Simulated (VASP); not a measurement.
# Co (P6_3/mmc) in VASP: a series of runs

The runs below take Co through single point, with LDA.

Everything below comes from runs of VASP 6.6.1. Logs are shortened: lines on timing, memory, paths and dates and some standing lists are left out, and cuts for length are marked.

**1. The cell of the first run**

The structure is hexagonal, space group P6_3/mmc (No. 194). The conventional cell has a = 2.429 Å, b = 2.429 Å, c = 3.918 Å, α = 90.00°, β = 90.00°, γ = 120.00°. Within 3.2 Å of Co (site symmetry -6m2) lie 12 Co at 2.41 to 2.43 Å.

**2. Single point, LDA**

Contents of INCAR:

```
SYSTEM = Co
ALGO = Normal ; EDIFF = 1E-6
ENCUT = 600 ; GGA_COMPAT = .False.
ISIF = 2 ; ISMEAR = 0
LASPH = .True. ; LCHARG = .True.
LELF = .True. ; LREAL = .False.
LVHAR = .True. ; LWAVE = .False.
NBANDS = 16 ; NELM = 120
PREC = Accurate ; SIGMA = 0.05
```

Contents of KPOINTS:

```
k-points
0
Gamma
  20 20 12
  0 0 0
```

Contents of POSCAR:

```
Co
1.0
    2.4294142863      0.0000000000      0.0000000000
   -1.2147071432      2.1039344882      0.0000000000
    0.0000000000      0.0000000000      3.9179372431
Co
2
Direct
    0.3333333333      0.6666666667      0.7500000000
    0.6666666667      0.3333333333      0.2500000000
```

Potentials or basis: VASP PAW LDA potentials, release 64 (Co).

On the command line:

```sh
$ cat potpaw_LDA.64/Co/POTCAR > POTCAR
$ mpirun -np 1 vasp_std > vasp.out
```

OUTCAR:

```text
SYSTEM = Co
   EDIFF = 1E-6
   ENCUT = 600
   ISIF = 2
   ISMEAR = 0
   LASPH = .True.
   LREAL = .False.
   NELM = 120
   PREC = Accurate

 ion  position               nearest neighbor table
   1  0.333  0.667  0.750-   2 2.41   2 2.41   2 2.41   2 2.41   2 2.41   2 2.41
   2  0.667  0.333  0.250-   1 2.41   1 2.41   1 2.41   1 2.41   1 2.41   1 2.41

  LATTYP: Found a hexagonal cell.
 ALAT       =     2.4294142863
 C/A-ratio  =     1.6127085714

  Lattice vectors:

 A1 = (   2.4294142863,   0.0000000000,   0.0000000000)
 A2 = (  -1.2147071432,   2.1039344882,   0.0000000000)
 A3 = (   0.0000000000,   0.0000000000,   3.9179372431)

Analysis of symmetry for initial positions (statically):
=====================================================================
 Subroutine PRICEL returns:
 Original cell was already a primitive cell.

 Routine SETGRP: Setting up the symmetry group for a
 hexagonal supercell.

 Subroutine GETGRP returns: Found 24 space group operations
 (whereof 12 operations were pure point group operations)
 out of a pool of 24 trial point group operations.

The static configuration has the point symmetry D_3d.
 The point group associated with its full space group is D_6h.

Analysis of symmetry for dynamics (positions and initial velocities):
=====================================================================
 Subroutine PRICEL returns:
 Original cell was already a primitive cell.

 Routine SETGRP: Setting up the symmetry group for a
 hexagonal supercell.

 Subroutine GETGRP returns: Found 24 space group operations
 (whereof 12 operations were pure point group operations)
 out of a pool of 24 trial point group operations.

The dynamic configuration has the point symmetry D_3d.
 The point group associated with its full space group is D_6h.

 Subroutine INISYM returns: Found 24 space group operations
 (whereof 12 operations are pure point group operations),
 and found     1 'primitive' translations

----------------------------------------------------------------------------------------

                                     Primitive cell

  volume of cell :      20.0259

  direct lattice vectors                    reciprocal lattice vectors
     2.429414286  0.000000000  0.000000000     0.411621849  0.237649985  0.000000000
    -1.214707143  2.103934488  0.000000000     0.000000000  0.475299970  0.000000000
     0.000000000  0.000000000  3.917937243     0.000000000  0.000000000  0.255236350

  length of vectors
     2.429414286  2.429414286  3.917937243     0.475299970  0.475299970  0.255236350

[... 82 lines left out ...]
   EDIFFG = 0.1E-04   stopping-criterion for IOM
   NSW    =      0    number of steps for IOM
   IBRION =     -1    ionic relax: 0-MD 1-quasi-New 2-CG
   NFREE  =      0    steps in history (QN), initial steepest desc. (CG)
   ISIF   =      2    stress and relaxation
   ISYM   =      2    0-nonsym 1-usesym 2-fastsym
   POTIM  = 0.5000    time-step for ionic-motion
   TEBEG  =    0.0;   TEEND  =   0.0 temperature during run
   PSTRESS=    0.0 pullay stress
   NELECT =      18.0000    total number of electrons
   NUPDOWN=      -1.0000    fix difference up-down
   EMIN   =  10.00;   EMAX   =-10.00  energy-range for DOS
   EFERMI =   0.00;   METHOD = LEGACY
   ISMEAR =     0;   SIGMA  =   0.05  broadening in eV -4-tet -1-fermi 0-gaus
   EFERMI_NEDOS =   21; number of points for ismear=-14 and -15
   IALGO  =     38    algorithm
   IMIX   =      4    mixing-type and parameters
     AMIX     =   0.40;   BMIX     =  1.00
     AMIX_MAG =   1.60;   BMIX_MAG =  1.00
  volume/ion in A,a.u.               =      10.01        67.57
  Fermi-wavevector in a.u.,A,eV,Ry     =   1.579921  2.985617 33.962167  2.496149
  Thomas-Fermi vector in A             =   2.680227
   LORBIT       =      0    0 simple, 1 ext, 2 COOP (PROOUT), +10 PAW based schemes
   GGA     = CA    functional components
   LHFCALC =     F    Hartree Fock is set to
   AEXX    =    0.0000 exact exchange contribution
   IVDW    =     0    specifies the selected vdW correction
   LEPSILON=     F    determine dielectric tensor
   LRPA    =     F    only Hartree local field effects (RPA)
 non-spin polarized calculation
 Gauss-broadening in eV      SIGMA  =   0.05
  energy-cutoff  :      600.00
  volume of cell :       20.03
 maximum number of plane-waves:       687
 NGX is ok and might be reduce to    20
   NGX =  9   NGY =  9   NGZ = 15

 number of electron      18.0000004 magnetization

 Free energy of the ion-electron system (eV)
  ---------------------------------------------------
  ext. energy  EPLUGINS =         0.00000000
  ---------------------------------------------------
  free energy    TOTEN  =       -16.04601484 eV

  energy without entropy =      -16.03988410  energy(sigma->0) =      -16.04294947

 E-fermi :  11.1351     XC(G=0): -14.2312

 val. band max:       11.1350709497   @ k =   0.1500   0.0000   0.3333
 cond. band min:      11.1354821221   @ k =   0.3000   0.0500   0.5000
 fundamental gap:      0.0004111725
 Fermi energy:        11.1351132951

 k-point     1 :       0.0000    0.0000    0.0000
  band No.  band energies     occupation
      1       1.8017      2.00000
      2       6.0230      2.00000
      3       9.0937      2.00000
      4       9.1298      2.00000
      5       9.1298      2.00000
      6       9.5154      2.00000
[... 433 lines left out ...]
      3       7.4828      2.00000
      4       8.0316      2.00000
      5       9.0137      2.00000
      6       9.1820      2.00000
[... 8 lines left out ...]
     15      26.6247      0.00000
     16      30.5081      0.00000

 [... further k-points ...]

------------------------ aborting loop because EDIFF is reached ----------------------------------------

  FORCE on cell =-STRESS in cart. coord.  units (eV):
  Direction    XX          YY          ZZ          XY          YZ          ZX
  --------------------------------------------------------------------------------------
  -------------------------------------------------------------------------------------
  Total       -1.5603872     -1.5603872     -1.5932783      0.0000000     -0.0000000      0.0000000
  in kB     -124.8394092   -124.8394092   -127.4708749      0.0000000     -0.0000000      0.0000000
  external PRESSURE =    -125.7165644 kB  Pullay stress =       0.0000000 kB

 VOLUME and BASIS-vectors are now :
 -----------------------------------------------------------------------------
  energy-cutoff  :      600.00
  volume of cell :       20.03
      direct lattice vectors                 reciprocal lattice vectors
     2.429414286  0.000000000  0.000000000     0.411621849  0.237649985  0.000000000
    -1.214707143  2.103934488  0.000000000     0.000000000  0.475299970  0.000000000
     0.000000000  0.000000000  3.917937243     0.000000000  0.000000000  0.255236350

 POSITION                                       TOTAL-FORCE (eV/Angst)
 -----------------------------------------------------------------------------------
     -0.00000      1.40262      2.93845        -0.000000      0.000000      0.000000
      1.21471      0.70131      0.97948         0.000000     -0.000000      0.000000
 -----------------------------------------------------------------------------------
    total drift:                                0.000000     -0.000000     -0.000000

  FREE ENERGIE OF THE ION-ELECTRON SYSTEM (eV)
  ---------------------------------------------------
  free  energy   TOTEN  =       -16.0460148390 eV

  energy  without entropy=      -16.0398840992  energy(sigma->0) =      -16.04294947
```

stdout:

```text
POSCAR found type information on POSCAR Co
 POSCAR found :  1 types and       2 ions
 scaLAPACK will be used
 LDA part: xc-table for (Slater(with rela. corr.)+CA(PZ))
 , standard interpolation
 POSCAR, INCAR and KPOINTS ok, starting setup
 FFT: planning ... GRIDC
 FFT: planning ... GRID_SOFT
 FFT: planning ... GRID
 WAVECAR not read
 entering main loop
```

It took 69 s on 1 thread of Oxide Virtual Turin-like, shared host; peak memory 0.18 GiB.

What came out:

```yaml
Free_energy: -16.0460 eV
Pressure: -12.6 GPa
Band_gap_on_the_k_mesh: zero (bands 9 and 10 overlap by 1.63 eV)
```

Levels at points of the mesh, in eV from the Fermi level:
| k point | band 7 | band 8 | band 9 | band 10 | band 11 | band 12 |
| --- | --- | --- | --- | --- | --- | --- |
| (0.00, 0.00, 0.00) | -1.62 | -1.22 | -1.22 | -0.04 | 0.10 | 0.10 |
| (0.50, 0.00, 0.00) | -1.58 | 0.26 | 0.38 | 0.44 | 2.06 | 4.16 |
| (0.00, 0.00, 0.50) | -2.09 | -2.09 | -0.27 | -0.27 | -0.27 | -0.27 |
| (0.50, 0.00, 0.50) | -0.38 | -0.38 | 0.37 | 0.37 | 1.99 | 1.99 |

Caveat: the cell stands under tension; the run has no spin polarisation.

**3. Single point, LDA, collinear spin, antiferromagnetic start**

Contents of INCAR:

```
PREC = Accurate
ENCUT = 600
EDIFF = 1E-6
ISMEAR = 0
SIGMA = 0.05
LREAL = False
LASPH = True
NELM = 200
ALGO = Normal
ISIF = 2
LWAVE = False
LCHARG = False
ISPIN = 2
MAGMOM = 1.5 -1.5
LORBIT = 11
LMAXMIX = 4
NBANDS = 20
GGA_COMPAT = False
```

Contents of KPOINTS:

```
regular mesh
0
Gamma
  20 20 12
```

POSCAR is that of step 2.

Potentials or basis: VASP PAW LDA potentials, release 64 (Co).

On the command line:

```sh
$ cat potpaw_LDA.64/Co/POTCAR > POTCAR
$ mpirun -np 1 vasp_std > vasp.out
```

Run time: 5 min. Hardware: 1 thread of Oxide Virtual Turin-like, shared host; peak memory 0.26 GiB.

Results (log left out):

```
Free energy                                           : -16.0460 eV
Pressure                                              : -12.6 GPa
Band gap on the k mesh                                : zero (filled and empty bands overlap)
Net moment                                            : 0.00 μB per cell
Valence electrons inside the program's atomic spheres : Co 8.45
```

Stress tensor (GPa, compression positive):
```
-12.54   0.00   0.00
  0.00 -12.54   0.00
  0.00   0.00 -12.79
```

Levels at points of the mesh, in eV from the Fermi level:
Spin up:
| k point | band 7 | band 8 | band 9 | band 10 | band 11 | band 12 |
| --- | --- | --- | --- | --- | --- | --- |
| (0.00, 0.00, 0.00) | -1.62 | -1.22 | -1.22 | -0.04 | 0.10 | 0.10 |
| (0.50, 0.00, 0.00) | -1.58 | 0.26 | 0.38 | 0.44 | 2.06 | 4.16 |
| (0.00, 0.00, 0.50) | -2.09 | -2.09 | -0.27 | -0.27 | -0.27 | -0.27 |
| (0.50, 0.00, 0.50) | -0.38 | -0.38 | 0.37 | 0.37 | 1.99 | 1.99 |
Spin down:
```tsv
k point	band 6	band 7	band 8	band 9	band 10	band 11	band 12	band 13
(0.00, 0.00, 0.00)	-1.62	-1.62	-1.22	-1.22	-0.04	0.10	0.10	7.58
(0.50, 0.00, 0.00)	-1.98	-1.58	0.26	0.38	0.44	2.06	4.16	10.56
(0.00, 0.00, 0.50)	-2.09	-2.09	-2.09	-0.27	-0.27	-0.27	-0.27	16.24
(0.50, 0.00, 0.50)	-1.08	-0.38	-0.38	0.37	0.37	1.99	1.99	8.42
```

Caveat: the cell stands under tension; the moments typed at the start vanished in this run.

[end of part 1 of 2]
